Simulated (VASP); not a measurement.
# BiS7 (P-6m2) in VASP: single point with PBE

Aim: the single point of BiS7 with PBE.

Program: VASP 6.6.1. These are calculated values, not measurements. Logs are shortened: lines on timing, memory, paths and dates and some standing lists are left out, and cuts for length are marked.

**1. The cell of the first run**

Symmetry: P-6m2, No. 187, hexagonal system. The conventional cell has a = 6.922 Å, b = 6.922 Å, c = 3.920 Å, α = 90.00°, β = 90.00°, γ = 120.00°. Within 3.7 Å of Bi (site symmetry -6m2) lie 12 S at 2.83 to 3.51 Å. Within 3.2 Å of S (site symmetry mm2) lie 8 S at 2.42 to 3.05 Å. Within 3.7 Å of S (site symmetry mm2) lie 2 Bi at 2.83 Å and 10 S at 3.05 to 3.54 Å. S (site symmetry -6m2) has 6 S at 2.42 Å within 3.2 Å.

The cell was generated, and may not be a known phase.

**2. Single point, PBE**

The input, INCAR:

```
PREC = Accurate ; ENCUT = 500
EDIFF = 1E-6 ; ISMEAR = 0
SIGMA = 0.2 ; LREAL = False
LASPH = True ; NELM = 120
ALGO = Normal ; ISIF = 2
LWAVE = False ; LCHARG = True
GGA = PE ; LELF = True
LVHAR = True ; NBANDS = 38
GGA_COMPAT = False
```

The input, KPOINTS:

```
regular mesh
0
Gamma
  3 3 3
```

The input, POSCAR:

```
BiS7
1.0
    6.9221270275     -0.0000000028      0.0000000000
   -3.4610635113      5.9947378554      0.0000000000
    0.0000000000      0.0000000000      3.9198023161
Bi S
1 7
Direct
    0.0000000000      0.0000000000      0.0000000000
    0.5489278029      0.0978556059      0.0000000000
    0.9021443941      0.4510721971      0.0000000000
    0.5489278029      0.4510721971      0.0000000000
    0.1704715486      0.8295284514      0.5000000000
    0.6590569028      0.8295284514      0.5000000000
    0.1704715486      0.3409430972      0.5000000000
    0.6666666667      0.3333333333      0.5000000000
```

Potentials or basis: VASP PAW PBE potentials, release 64 (Bi_d, S).

On the command line:

```bash
$ cat potpaw_PBE.64/Bi_d/POTCAR potpaw_PBE.64/S/POTCAR > POTCAR
$ mpirun -np 1 vasp_std > vasp.out
```

OUTCAR:

```text
PREC = Accurate
   ENCUT = 500
   EDIFF = 1E-6
   ISMEAR = 0
   LREAL = False
   LASPH = True
   NELM = 120
   ISIF = 2
   GGA = PE

 ion  position               nearest neighbor table
   1  0.000  0.000  0.000-   7 2.83   7 2.83   5 2.83   5 2.83   6 2.83   6 2.83
   2  0.549  0.098  0.000-   8 2.42   8 2.42   4 2.45   3 2.45
   3  0.902  0.451  0.000-   8 2.42   8 2.42   2 2.45   4 2.45
   4  0.549  0.451  0.000-   8 2.42   8 2.42   2 2.45   3 2.45
   5  0.170  0.830  0.500-   1 2.83   1 2.83
   6  0.659  0.830  0.500-   1 2.83   1 2.83
   7  0.170  0.341  0.500-   1 2.83   1 2.83
   8  0.667  0.333  0.500-   2 2.42   2 2.42   3 2.42   3 2.42   4 2.42   4 2.42

  LATTYP: Found a hexagonal cell.
 ALAT       =     6.9221270275
 C/A-ratio  =     0.5662713644

  Lattice vectors:

 A1 = (   6.9221270275,  -0.0000000028,   0.0000000000)
 A2 = (  -3.4610635113,   5.9947378554,   0.0000000000)
 A3 = (   0.0000000000,   0.0000000000,   3.9198023161)

Analysis of symmetry for initial positions (statically):
=====================================================================
 Subroutine PRICEL returns:
 Original cell was already a primitive cell.

 Routine SETGRP: Setting up the symmetry group for a
 hexagonal supercell.

 Subroutine GETGRP returns: Found 12 space group operations
 (whereof 12 operations were pure point group operations)
 out of a pool of 24 trial point group operations.

The static configuration has the point symmetry D_3h.

Analysis of symmetry for dynamics (positions and initial velocities):
=====================================================================
 Subroutine PRICEL returns:
 Original cell was already a primitive cell.

 Routine SETGRP: Setting up the symmetry group for a
 hexagonal supercell.

 Subroutine GETGRP returns: Found 12 space group operations
 (whereof 12 operations were pure point group operations)
 out of a pool of 24 trial point group operations.

The dynamic configuration has the point symmetry D_3h.

 Subroutine INISYM returns: Found 12 space group operations
 (whereof 12 operations are pure point group operations),
 and found     1 'primitive' translations

----------------------------------------------------------------------------------------

                                     Primitive cell

  volume of cell :     162.6574

  direct lattice vectors                    reciprocal lattice vectors
     6.922127028 -0.000000003  0.000000000     0.144464266  0.083406483  0.000000000
    -3.461063511  5.994737855  0.000000000     0.000000000  0.166812966  0.000000000
     0.000000000  0.000000000  3.919802316     0.000000000  0.000000000  0.255114906

  length of vectors
     6.922127028  6.922127027  3.919802316     0.166812966  0.166812966  0.255114906

  position of ions in fractional coordinates (direct lattice)
     0.000000000  0.000000000  0.000000000
     0.548927803  0.097855606  0.000000000
     0.902144394  0.451072197  0.000000000
     0.548927803  0.451072197  0.000000000
     0.170471549  0.829528451  0.500000000
     0.659056903  0.829528451  0.500000000
     0.170471549  0.340943097  0.500000000
     0.666666667  0.333333333  0.500000000

  ion indices of the primitive-cell ions
   primitive index   ion index
                 1           1
                 2           2
                 3           3
                 4           4
                 5           5
                 6           6
                 7           7
                 8           8

----------------------------------------------------------------------------------------

 KPOINTS: regular mesh

Automatic generation of k-mesh.
 Grid dimensions read from file:
 generate k-points for:    3    3    3

 Generating k-lattice:

  Cartesian coordinates                     Fractional coordinates (reciprocal lattice)
     0.048154755  0.027802161  0.000000000     0.333333333  0.000000000  0.000000000
     0.000000000  0.055604322  0.000000000     0.000000000  0.333333333  0.000000000
     0.000000000  0.000000000  0.085038302     0.000000000  0.000000000  0.333333333

  Length of vectors
     0.055604322  0.055604322  0.085038302

  Shift w.r.t. Gamma in fractional coordinates (k-lattice)
     0.000000000  0.000000000  0.000000000

 Subroutine IBZKPT returns following result:
 ===========================================

 Found      6 irreducible k-points:

 Following reciprocal coordinates:
            Coordinates               Weight
  0.000000  0.000000  0.000000      1.000000
  0.333333  0.000000  0.000000      6.000000
  0.333333  0.333333  0.000000      2.000000
  0.000000  0.000000  0.333333      2.000000
  0.333333  0.000000  0.333333     12.000000
  0.333333  0.333333  0.333333      4.000000
   k-points           NKPTS =      6   k-points in BZ     NKDIM =      6   number of bands    NBANDS=     38
   number of dos      NEDOS =    301   number of ions     NIONS =      8
   total plane-waves  NPLWV =  75000
   dimension x,y,z NGX =    50 NGY =   50 NGZ =   30
   dimension x,y,z NGXF=   100 NGYF=  100 NGZF=   60
   ions per type =               1   7
   NGX,Y,Z   is equivalent  to a cutoff of  12.01, 12.01, 12.72 a.u.
   NGXF,Y,Z  is equivalent  to a cutoff of  24.02, 24.02, 25.45 a.u.
 SYSTEM =  unknown system
   PREC   = accura    normal or accurate (medium, high low for compatibility)
   ISTART =      0    job   : 0-new  1-cont  2-samecut
   ICHARG =      2    charge: 1-file 2-atom 10-const
   ISPIN  =      1    spin polarized calculation?
   LNONCOLLINEAR =      F non collinear calculations
   LSORBIT =      F    spin-orbit coupling
   LASPH  =      T    aspherical Exc in radial PAW
   ENCUT  =  500.0 eV  36.75 Ry    6.06 a.u.  12.62 12.62  7.15*2*pi/ulx,y,z
   NELM   =    120;   NELMIN=  2; NELMDL= -5     # of ELM steps
   EDIFF  = 0.1E-05   stopping-criterion for ELM
   LREAL  =      F    real-space projection
   EDIFFG = 0.1E-04   stopping-criterion for IOM
   NSW    =      0    number of steps for IOM
   IBRION =     -1    ionic relax: 0-MD 1-quasi-New 2-CG
   NFREE  =      0    steps in history (QN), initial steepest desc. (CG)
   ISIF   =      2    stress and relaxation
   ISYM   =      2    0-nonsym 1-usesym 2-fastsym
   POTIM  = 0.5000    time-step for ionic-motion
   TEBEG  =    0.0;   TEEND  =   0.0 temperature during run
   PSTRESS=    0.0 pullay stress
   NELECT =      57.0000    total number of electrons
   NUPDOWN=      -1.0000    fix difference up-down
   EMIN   =  10.00;   EMAX   =-10.00  energy-range for DOS
   EFERMI =   0.00;   METHOD = LEGACY
   ISMEAR =     0;   SIGMA  =   0.20  broadening in eV -4-tet -1-fermi 0-gaus
   EFERMI_NEDOS =   21; number of points for ismear=-14 and -15
   IALGO  =     38    algorithm
   IMIX   =      4    mixing-type and parameters
     AMIX     =   0.40;   BMIX     =  1.00
     AMIX_MAG =   1.60;   BMIX_MAG =  1.00
  volume/ion in A,a.u.               =      20.33       137.21
  Fermi-wavevector in a.u.,A,eV,Ry     =   1.154184  2.181092 18.124882  1.332141
  Thomas-Fermi vector in A             =   2.290823
   LORBIT       =      0    0 simple, 1 ext, 2 COOP (PROOUT), +10 PAW based schemes
   GGA     = PE    functional components
   LHFCALC =     F    Hartree Fock is set to
   AEXX    =    0.0000 exact exchange contribution
   IVDW    =     0    specifies the selected vdW correction
   LEPSILON=     F    determine dielectric tensor
   LRPA    =     F    only Hartree local field effects (RPA)
 non-spin polarized calculation
 Gauss-broadening in eV      SIGMA  =   0.20
  energy-cutoff  :      500.00
  volume of cell :      162.66
 maximum number of plane-waves:      4148
 NGX is ok and might be reduce to    50
   NGX = 25   NGY = 25   NGZ = 15

 number of electron      57.0000001 magnetization

 Free energy of the ion-electron system (eV)
  ---------------------------------------------------
  ext. energy  EPLUGINS =         0.00000000
  ---------------------------------------------------
  free energy    TOTEN  =       -27.68297448 eV

  energy without entropy =      -27.64258508  energy(sigma->0) =      -27.66277978

 E-fermi :   5.6462     XC(G=0): -10.0711

 val. band max:        5.6403604880   @ k =   0.0000   0.0000   0.3333
 cond. band min:       5.8573307867   @ k =   0.3333   0.3333   0.0000
 fundamental gap:      0.2169702987
 Fermi energy:         5.6462434193

 k-point     1 :       0.0000    0.0000    0.0000
  band No.  band energies     occupation
      1     -17.1043      2.00000
      2     -17.1043      2.00000
      3     -17.0361      2.00000
      4     -17.0236      2.00000
      5     -17.0236      2.00000
      6     -12.0394      2.00000
[... 30 lines left out ...]
     37      10.0510      0.00000
     38      10.5961      0.00000

 k-point     2 :       0.3333    0.0000    0.0000
  band No.  band energies     occupation
      1     -17.1043      2.00000
      2     -17.1041      2.00000
      3     -17.0361      2.00000
      4     -17.0236      2.00000
      5     -17.0236      2.00000
      6     -12.0114      2.00000
[... 30 lines left out ...]
     37       9.7987      0.00000
     38      11.0250      0.00000

 k-point     3 :       0.3333    0.3333    0.0000
  band No.  band energies     occupation
      1     -17.1042      2.00000
      2     -17.1041      2.00000
      3     -17.0360      2.00000
      4     -17.0236      2.00000
      5     -17.0236      2.00000
      6     -11.9970      2.00000
[... 30 lines left out ...]
     37       9.7122      0.00000
     38      11.7869      0.00000

 k-point     4 :       0.0000    0.0000    0.3333
  band No.  band energies     occupation
      1     -17.1018      2.00000
      2     -17.1018      2.00000
      3     -17.0424      2.00000
      4     -17.0424      2.00000
      5     -16.9982      2.00000
      6     -11.1927      2.00000
[... 30 lines left out ...]
     37       9.2196      0.00000
     38      11.6367      0.00000

 k-point     5 :       0.3333    0.0000    0.3333
  band No.  band energies     occupation
      1     -17.1018      2.00000
      2     -17.1017      2.00000
      3     -17.0425      2.00000
      4     -17.0424      2.00000
      5     -16.9981      2.00000
      6     -11.1683      2.00000
[... 30 lines left out ...]
     37      10.1116      0.00000
     38      12.3688      0.00000

 k-point     6 :       0.3333    0.3333    0.3333
  band No.  band energies     occupation
      1     -17.1018      2.00000
      2     -17.1017      2.00000
      3     -17.0425      2.00000
      4     -17.0425      2.00000
      5     -16.9980      2.00000
      6     -11.1558      2.00000
[... 30 lines left out ...]
     37      10.6460      0.00000
     38      13.0759      0.00000

------------------------ aborting loop because EDIFF is reached ----------------------------------------

  FORCE on cell =-STRESS in cart. coord.  units (eV):
  Direction    XX          YY          ZZ          XY          YZ          ZX
  --------------------------------------------------------------------------------------
  -------------------------------------------------------------------------------------
  Total        0.0572757      0.0572757      0.0691813      0.0000000     -0.0000000      0.0000000
  in kB        0.5641659      0.5641659      0.6814360      0.0000000     -0.0000000      0.0000000
  external PRESSURE =       0.6032559 kB  Pullay stress =       0.0000000 kB

 VOLUME and BASIS-vectors are now :
 -----------------------------------------------------------------------------
  energy-cutoff  :      500.00
  volume of cell :      162.66
      direct lattice vectors                 reciprocal lattice vectors
     6.922127028 -0.000000003  0.000000000     0.144464266  0.083406483  0.000000000
    -3.461063511  5.994737855  0.000000000     0.000000000  0.166812966  0.000000000
     0.000000000  0.000000000  3.919802316     0.000000000  0.000000000  0.255114906

 POSITION                                       TOTAL-FORCE (eV/Angst)
 -----------------------------------------------------------------------------------
      0.00000      0.00000      0.00000         0.000000     -0.000000     -0.000000
      3.46106      0.58662      0.00000         0.000000      0.073162     -0.000000
      4.68357      2.70406      0.00000        -0.063360     -0.036581     -0.000000
      2.23856      2.70406      0.00000         0.063360     -0.036581     -0.000000
     -1.69102      4.97281      1.95990         0.047537     -0.027445      0.000000
      1.69102      4.97281      1.95990        -0.047537     -0.027445      0.000000
      0.00000      2.04386      1.95990         0.000000      0.054891     -0.000000
      3.46106      1.99825      1.95990         0.000000     -0.000000     -0.000000
 -----------------------------------------------------------------------------------
    total drift:                                0.000001     -0.000000      0.000000

  FREE ENERGIE OF THE ION-ELECTRON SYSTEM (eV)
  ---------------------------------------------------
  free  energy   TOTEN  =       -27.6829744772 eV

  energy  without entropy=      -27.6425850770  energy(sigma->0) =      -27.66277978
```

It took 73 s on 1 thread of Intel Xeon (Emerald Rapids), shared host; peak memory 0.25 GiB.

Results:

```
Free energy            : -27.6830 eV
Pressure               : 0.1 GPa
Largest force          : 0.073 eV/Å
Band gap on the k mesh : zero (an odd number of electrons rules out a gap without spin polarisation)
```

Forces on the atoms (eV/Å):
```
Bi   0.000  0.000  0.000
S    0.000  0.073  0.000
S   -0.063 -0.037  0.000
S    0.063 -0.037  0.000
S    0.048 -0.027  0.000
S   -0.048 -0.027  0.000
S    0.000  0.055  0.000
S    0.000  0.000  0.000
```

Caveat: the k points lie up to 0.53 Å⁻¹ apart, too coarse for converged energies and pressures of a metal; spin-orbit coupling is left out, which moves the levels of the heavy elements; an odd number of electrons without spin polarisation forces a metal; a magnetic or distorted state may lie lower.

The gap in the log of VASP goes by the Fermi energy; the results here count the filled bands.